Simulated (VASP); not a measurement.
The system is Hf.

```
Hf
1.0
     3.20000    0.00000    0.00000
    -1.60000    2.77128    0.00000
     0.00000    0.00000    5.06240
Hf
2
Direct
  0.00000 0.00000 0.00000
  0.33333 0.66667 0.50000
```

- Program: VASP 6.6.1
- Task: relaxation of cell and atoms
- Functional: PBEsol
- Potentials or basis: VASP PAW PBE potentials, release 64 (Hf_pv)
- Cutoff: 600 eV
- k mesh: 19 × 19 × 11
- Occupations: methfessel-paxton, width 0.1 eV
- Spin: no spin polarisation

At the start: pressure -4.4 GPa; volume 22.45 Å³/atom.

Task: Where does the relaxation end?

Result: Over 6 steps the energy falls by 12.9 meV/atom and the volume is 21.54 Å³/atom (-4.0 %); space group P6_3/mmc (No. 194, to 0.1 Å) before and after.

The path:
| step | energy change (eV) | largest force (eV/Å) | pressure (GPa) | volume (Å³) |
| --- | --- | --- | --- | --- |
| 1 | 0.0000 | 0.0000 | -4.41 | 44.89 |
| 2 | 0.0132 | 0.0000 | 6.22 | 41.00 |
| 3 | -0.0258 | 0.0000 | -0.05 | 43.10 |
| 4 | -0.0258 | 0.0000 | 0.05 | 43.06 |
| 5 | -0.0258 | 0.0000 | -0.04 | 43.10 |
| 6 | -0.0258 | 0.0000 | -0.02 | 43.09 |

Final structure:
```
Hf
1.0
     3.15729    0.00000    0.00000
    -1.57865    2.73429    0.00000
     0.00000    0.00000    4.99078
Hf
2
Direct
  0.00000 0.00000 0.00000
  0.33333 0.66667 0.50000
```

Caveat: the PAW data sets were made with another functional, which shifts forces and pressure a little.

The PBEsol cell relaxation behind this (2 atoms in its input) needed 8.4 min on one MPI rank of AMD EPYC 7R43 (Zen 3). Launch command: `mpirun -np 1 vasp_std > vasp.out`. The host was shared with other jobs.
